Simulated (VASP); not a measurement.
Runs of VASP 6.6.1 on Na3SBr. The structure is that of space group Pm-3m (No. 221), or close to it. The cells are those of the table. 

```tsv
cell	k mesh	gap on the mesh (eV)	pressure (GPa)
a = 5.362 Å, 5 atoms	4 × 4 × 4	2.43	(c)
a = 5.206 Å, 5 atoms	4 × 4 × 4	2.57	0.7
a = 5.259 Å, 5 atoms	4 × 4 × 4	2.52	0.0
a = 5.311 Å, 5 atoms	4 × 4 × 4	(a)	-0.5
a = 5.216 Å, 5 atoms	6 × 6 × 6	2.56	(b)
```

Alike in all rows: task single point; level PBE; potentials or basis VASP PAW PBE potentials, release 64 (Br, S, Na_pv); no spin polarisation; cutoff (eV) 520; smearing gaussian 0.01 eV.

Task: Estimate the missing entries.

Result: (a) 2.47; (b) 0.5; (c) -1.0.

A k mesh can miss the band edges, and the runs leave out spin-orbit coupling on Br.

Run times: 5 timed runs behind this (PBE single point; inputs of 5 atoms) took 22 to 74 s of wall time each (median 25 s), on one MPI rank of various AMD EPYC and Intel Xeon processors. The hosts were shared, so the times are rough.
